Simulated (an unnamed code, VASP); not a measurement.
One calculation of H3C2, two programs

INCAR

```
SYSTEM = H3C2
PREC = Accurate
ENCUT = 600
EDIFF = 1E-6
ISMEAR = 0
SIGMA = 0.1
LREAL = .FALSE.
LASPH = .TRUE.
NELM = 100
ALGO = Normal
ISIF = 3
LWAVE = .FALSE.
LCHARG = .FALSE.
GGA = PE
IBRION = 2
NSW = 90
EDIFFG = -0.04
```

File KPOINTS:

```
Automatic mesh
0
G
  6 6 6
  0 0 0
```

The input POSCAR:

```
H3C2
1.0
    1.4265392360      0.8236128119      6.6127329789
   -1.4265392360      0.8236128119      6.6127329789
    0.0000000000     -1.6472256238      6.6127329789
H C
3 2
Direct
    0.0000000000      0.0000000000      0.0000000000
    0.2095000000      0.2095000000      0.2095000000
    0.7905000000      0.7905000000      0.7905000000
    0.4000000000      0.4000000000      0.4000000000
    0.6000000000      0.6000000000      0.6000000000
```

Input for the unnamed code:

```yaml
crystal:
  lattice:
    - [1.426539236, 0.8236128119, 6.6127329789]
    - [-1.426539236, 0.8236128119, 6.6127329789]
    - [0.0, -1.6472256238, 6.6127329789]
  atoms:
    - { symbol: H, position: [0.0, 0.0, 0.0] }
    - { symbol: H, position: [0.2095, 0.2095, 0.2095] }
    - { symbol: H, position: [0.7905, 0.7905, 0.7905] }
    - { symbol: C, position: [0.4, 0.4, 0.4] }
    - { symbol: C, position: [0.6, 0.6, 0.6] }
basis:
  ecutwfc: 420
kpoints:
  mp_grid: { grid: [6, 6, 6] }
hamiltonian:
  xc: pbe
scf:
  occupations: { method: gaussian, width: 0.1 }
  lower_state_search: "off"
output:
  forces: true
  stress: true
  eigenvalues: true
relax:
  adjacent_minimum: "off"
  f_tol: 0.04
  max_steps: 70
  cell: { stress_tol: 0.4 }
```

Alike in both runs: task relaxation of cell and atoms; functional PBE; k mesh 6 × 6 × 6; occupations gaussian, width 0.1 eV; no spin polarisation.

|  | VASP | unnamed code |
| --- | --- | --- |
| version | VASP 6.6.1 | unnamed code |
| potentials or method | VASP PAW PBE potentials, release 64 (H, C) | scalar-relativistic, plane waves, PAW |
| plane-wave cutoff (eV) | 600 | 420 |
| valence electrons in the cell | 11 | 11 |

|  | VASP | unnamed code | unnamed code less VASP |
| --- | --- | --- | --- |
| gap on the k mesh at the Fermi level, each at its own relaxed structure (eV) | none | none | - |
| relaxed volume (Å³/atom) | 4.77 | 7.16 | +2.382 |
| relaxed length of the cell vector where the two differ most in proportion (Å) | 4.316 | 7.101 | +2.7850 |

A gap of «none» marks a metal or a gap that the smearing closes. One of these differences is far larger than is usual between the two programs; its cause wasn't traced.

The k mesh is coarse, so the values compare programs but aren't converged. Noted on VASP's run: the volume moved by over 15 %.

Run times:

- unnamed code: 7.8 s of wall time on 1 thread of an Intel Xeon 6975P-C (Granite Rapids), started by `dft run input.yaml --threads 1 --pin off --max-ram 2560MiB --backend cpu --events-out ev --progress --plain --runs-dir out`.

Each time is that of a single run on a shared host, so it is rough. The unnamed code's time covers its whole relaxation, of 13 steps. The unnamed code was a development build.
